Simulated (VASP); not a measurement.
Write the native input for VASP 6.6.1 that does the following.

```
Task                   : relaxation of cell and atoms
Functional             : PBE
Potentials or basis    : VASP PAW PBE potentials, release 64 (Ga_d, Ge_d, O)
Cutoff                 : 600 eV
k mesh                 : 12 × 12 × 14
Occupations            : gaussian, width 0.1 eV
Spin                   : no spin polarisation
Dipole correction      : no
Further INCAR settings : ALGO = Normal; EDIFF = 1e-06; IBRION = 2; EDIFFG = -0.01; NSW = 100; ISIF = 3
```

The structure of GaGeO4 lies in POSCAR:

```
GaGeO4
1.0
    5.5515833221      0.0000000000      0.0000000000
   -2.7757916611      4.8078121882      0.0000000000
    0.0000000000      0.0000000000      2.7272614355
Ga Ge O
1 1 4
Direct
    0.0000000000      0.0000000000      0.0000000000
    0.3333333333      0.6666666667      0.0000000000
    0.6666666667      0.3333333333      0.0000000000
    0.4798790519      0.9597581038      0.5000000000
    0.0402418962      0.5201209481      0.5000000000
    0.4798790519      0.5201209481      0.5000000000
```

The cell was generated, and may not be a known phase.

The input as run:

INCAR

```
SYSTEM = GaGeO4
PREC = Accurate
ENCUT = 600
EDIFF = 1E-6
ISMEAR = 0
SIGMA = 0.1
LREAL = .FALSE.
LASPH = .TRUE.
NELM = 80
ALGO = Normal
ISIF = 3
LWAVE = .FALSE.
LCHARG = .FALSE.
GGA = PE
IBRION = 2
NSW = 100
EDIFFG = -0.01
```

KPOINTS

```
Automatic mesh
0
G
  12 12 14
  0 0 0
```

Potentials or basis: VASP PAW PBE potentials, release 64 (Ga_d, Ge_d, O).

Run with:

```bash
$ cat potpaw_PBE.64/Ga_d/POTCAR potpaw_PBE.64/Ge_d/POTCAR potpaw_PBE.64/O/POTCAR > POTCAR
$ mpirun -np 1 vasp_std > vasp.out
```

It gave:

The relaxed volume is 12.10 Å³/atom, the relaxed cell is a = 5.551 Å, b = 5.551 Å, c = 2.720 Å, α = 90.00°, β = 90.00°, γ = 120.00° and the space group after relaxing (to 0.1 Å) is P-6m2 (No. 187). The energy gained by relaxing is 0.1 meV/atom. The ionic steps are 6 and the pressure after relaxing is -0.1 GPa. The largest force after relaxing is 0.006 eV/Å. The band gap on the k mesh is zero (an odd number of electrons rules out a gap without spin polarisation).

Caveat: an odd number of electrons without spin polarisation forces a metal; a magnetic or distorted state may lie lower.

Wall time 7.9 min on 1 thread of Intel(R) Xeon(R) 6975P-C (Granite Rapids), on a shared host, peak memory 0.52 GiB.
